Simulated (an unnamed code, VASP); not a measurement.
## Two plane-wave programs on MgF

```
CELL_PARAMETERS angstrom
1.42906 -7.66714 0.00000
1.42906 7.66714 0.00000
0.00000 0.00000 2.86219
ATOMIC_POSITIONS crystal
Mg 0.33315 0.66685 0.75000
Mg 0.66685 0.33315 0.25000
F 0.10839 0.89161 0.75000
F 0.89161 0.10839 0.25000
```

Alike in both runs: functional PBE; k mesh 16 × 16 × 16; occupations gaussian, width 0.1 eV; no spin polarisation.

The unnamed code relaxed the structure, and its values are those at the end. VASP's run is a single point on that final structure, the one shown.

```csv
,VASP,unnamed code
version,VASP 6.6.1,unnamed code
potentials or method,"VASP PAW PBE potentials, release 64 (Mg, F)","scalar-relativistic, plane waves, PAW"
plane-wave cutoff (eV),520,420
valence electrons in the cell,18,34
```

```csv
,VASP,unnamed code,unnamed code less VASP
gap on the k mesh at the Fermi level (eV),none,none,-
pressure (GPa),-0.4,0.0,+0.41
rms of the force components (eV/Å),0.011,0.000,-0.0106
```

A gap of «none» marks a metal or a gap that the smearing closes. With one functional, cell and mesh, what is left measures potentials, basis and numerics. VASP's potentials hold 18 valence electrons a cell and the unnamed code's 34, so a difference there can come from the potentials and not from the codes.

Run times:

|  | unnamed code | VASP |
| --- | --- | --- |
| wall time | 8.0 min | not given |
| run on | 1 thread | 1 core |
| processor | Arm Neoverse V2 | Intel Xeon Platinum 8488C (Sapphire Rapids) |
| launch command | `dft run input.yaml --threads 1 --pin off --max-ram 2560MiB --backend cpu --events-out ev --progress --plain --runs-dir out` | `mpirun -np 1 vasp_std > vasp.out` |

Each time is that of a single run on a host shared with other jobs, which can slow it. The unnamed code's time covers its whole relaxation, of 11 steps. The unnamed code was a development build.
